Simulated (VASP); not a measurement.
Ir, 1 atom in the cell. It takes space group Fm-3m (No. 225, cubic). The conventional cell has a = 3.839 Å, b = 3.839 Å, c = 3.839 Å, α = 90.00°, β = 90.00°, γ = 90.00°. Within 3.6 Å of Ir (site symmetry m-3m) lie 12 Ir at 2.71 Å. 

```yaml
Program: VASP 6.6.1
Task: single point
Functional: r2SCAN
Potentials_or_basis: VASP PAW PBE potentials, release 64 (Ir)
Cutoff: 550 eV
k_mesh: 18 × 18 × 18
Occupations: fermi-dirac, width 0.05 eV
Spin: no spin polarisation
Dipole_correction: no
Further_INCAR_settings: ALGO = Normal; EDIFF = 1e-06; NBANDS = 10
```

Potentials or basis: VASP PAW PBE potentials, release 64 (Ir).

The run is started by

```sh
$ cat potpaw_PBE.64/Ir/POTCAR > POTCAR
$ cp INCAR.step1 INCAR
$ mpirun -np 1 vasp_std > vasp.out
$ cp INCAR.step2 INCAR
$ mpirun -np 1 vasp_std > vasp.out
```

Hardware: 1 thread of Intel Xeon 8481C, with other jobs on the host.

Q: Estimate the wall time of this run.

A: Wall time 66 s on 1 thread of Intel Xeon 8481C, on a shared host, peak memory 0.17 GiB. Counts: k points 195.
